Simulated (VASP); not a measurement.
Wanted: the native input for a VASP 6.6.1 run.

| Quantity | Value |
| --- | --- |
| Task | single point |
| Functional | r2SCAN |
| Potentials or basis | VASP PAW PBE potentials, release 64 (Na_pv, Cl) |
| Cutoff | 550 eV |
| k mesh | 8 × 8 × 8 |
| Occupations | gaussian, width 0.02 eV |
| Spin | no spin polarisation |
| Dipole correction | no |
| Further INCAR settings | ALGO = Normal; EDIFF = 1e-06; NBANDS = 14 |

The system is NaCl.

```
CELL_PARAMETERS angstrom
0.00000 2.65465 2.65465
2.65465 0.00000 2.65465
2.65465 2.65465 0.00000
ATOMIC_POSITIONS crystal
Na 0.00000 0.00000 0.00000
Cl 0.50000 0.50000 0.50000
```

One way to write it, as run:

POSCAR

```
NaCl
1.0
    0.0000000000      2.6546498423      2.6546498423
    2.6546498423      0.0000000000      2.6546498423
    2.6546498423      2.6546498423      0.0000000000
Na Cl
1 1
Direct
    0.0000000000      0.0000000000      0.0000000000
    0.5000000000      0.5000000000      0.5000000000
```

INCAR.step1

```
SYSTEM = NaCl
PREC = Accurate ; ENCUT = 550
ISMEAR = 0 ; SIGMA = 0.02
LREAL = .False. ; LASPH = .True.
NELM = 120 ; NBANDS = 14
GGA = PE ; ALGO = Normal
EDIFF = 1E-5 ; LWAVE = .True.
LCHARG = .False. ; GGA_COMPAT = .False.
```

INCAR.step2

```
SYSTEM = NaCl
PREC = Accurate ; ENCUT = 550
EDIFF = 1E-6 ; ISMEAR = 0
SIGMA = 0.02 ; LREAL = .False.
LASPH = .True. ; NELM = 120
ALGO = Normal ; ISIF = 2
LWAVE = .False. ; LCHARG = .False.
METAGGA = R2SCAN ; LMIXTAU = .True.
NBANDS = 14 ; ISTART = 1
GGA_COMPAT = .False.
```

KPOINTS

```
regular mesh
0
Gamma
  8 8 8
  0 0 0
```

Potentials or basis: VASP PAW PBE potentials, release 64 (Na_pv, Cl).

The run is started by

```console
$ cat potpaw_PBE.64/Na_pv/POTCAR potpaw_PBE.64/Cl/POTCAR > POTCAR
$ cp INCAR.step1 INCAR
$ mpirun -np 1 vasp_std > vasp.out
$ cp INCAR.step2 INCAR
$ mpirun -np 1 vasp_std > vasp.out
```

Results of the run:

| Quantity | Value |
| --- | --- |
| Pressure | 6.3 GPa |
| Band gap on the k mesh | 6.78 eV |

Caveat: the cell stands under pressure; the PAW data sets were made with another functional, which shifts forces and pressure a little.

It took 65 s on 1 thread of Intel Xeon 8481C, with other jobs on the host, peak memory 0.17 GiB.
